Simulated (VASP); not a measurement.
Input of a VASP 6.6.1 run:

Contents of INCAR:

```
SYSTEM = TeP
ALGO = Normal ; EDIFF = 1E-7
EDIFFG = -0.04 ; ENCUT = 500
GGA = PE ; GGA_COMPAT = .False.
IBRION = 2 ; ISIF = 3
ISMEAR = 0 ; LASPH = .True.
LCHARG = .False. ; LREAL = .False.
LWAVE = .False. ; NELM = 120
NELMIN = 4 ; NSW = 90
PREC = Accurate ; SIGMA = 0.1
```

The input KPOINTS:

```
k-points
0
Gamma
  4 4 4
  0 0 0
```

POSCAR

```
TeP
1.0
    0.0000000000      3.9964113000      3.9964113000
    3.9964113000      0.0000000000      3.9964113000
    3.9964113000      3.9964113000      0.0000000000
Te P
2 2
Direct
    0.5000000000      0.5000000000      0.5000000000
    0.7500000000      0.7500000000      0.7500000000
    0.0000000000      0.0000000000      0.0000000000
    0.2500000000      0.2500000000      0.2500000000
```

Potentials or basis: VASP PAW PBE potentials, release 64 (Te, P).

Launch:

```console
$ cat potpaw_PBE.64/Te/POTCAR potpaw_PBE.64/P/POTCAR > POTCAR
$ mpirun -np 1 vasp_std > vasp.out
```

(1) Predict the space group after relaxing (to 0.1 Å).

(2) What does it give for the band gap on the k mesh?

Results:

(1) Fd-3m (No. 227).

(2) zero (bands 11 and 12 overlap by 3.40 eV).

Caveat: spin-orbit coupling is left out, which moves the levels of the heavy elements.

Time and hardware: the PBE cell relaxation behind this (4 atoms in its input) took 55 s of wall time on one MPI rank of Intel Xeon 8481C. The host was shared with other jobs.
